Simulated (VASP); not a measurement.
Si5P3, 8 atoms in the cell. It takes space group Pm-3m (No. 221, cubic). The conventional cell has a = 5.006 Å, b = 5.006 Å, c = 5.006 Å, α = 90.00°, β = 90.00°, γ = 90.00°. Within 3.3 Å of Si (site symmetry 4/mmm) lie 2 Si at 2.50 Å and 4 P at 2.50 Å. Si (site symmetry m-3m) has 6 Si at 2.50 Å within 3.3 Å. Within 3.3 Å of Si (site symmetry m-3m) lie 6 P at 2.50 Å. P (site symmetry 4/mmm) has 6 Si at 2.50 Å within 3.3 Å. The cell was generated, and may not be a known phase.

| Quantity | Value |
| --- | --- |
| Program | VASP 6.6.1 |
| Task | single point |
| Functional | PBE |
| Potentials or basis | VASP PAW PBE potentials, release 64 (Si, P) |
| Cutoff | 500 eV |
| k mesh | 3 × 3 × 3 |
| Occupations | gaussian, width 0.2 eV |
| Spin | no spin polarisation |
| Dipole correction | no |
| Further INCAR settings | ALGO = Normal; EDIFF = 1e-06; NBANDS = 28 |

Potentials or basis: VASP PAW PBE potentials, release 64 (Si, P).

Run with:

```console
$ cat potpaw_PBE.64/Si/POTCAR potpaw_PBE.64/P/POTCAR > POTCAR
$ mpirun -np 1 vasp_std > vasp.out
```

Hardware: 1 thread of Intel Xeon 8481C, with other jobs on the host.

Question: Estimate the wall time of this run.

Answer: It took 13 s on 1 thread of Intel Xeon 8481C (shared host), peak memory 0.23 GiB. Counts: scf iterations 12, k points 4.
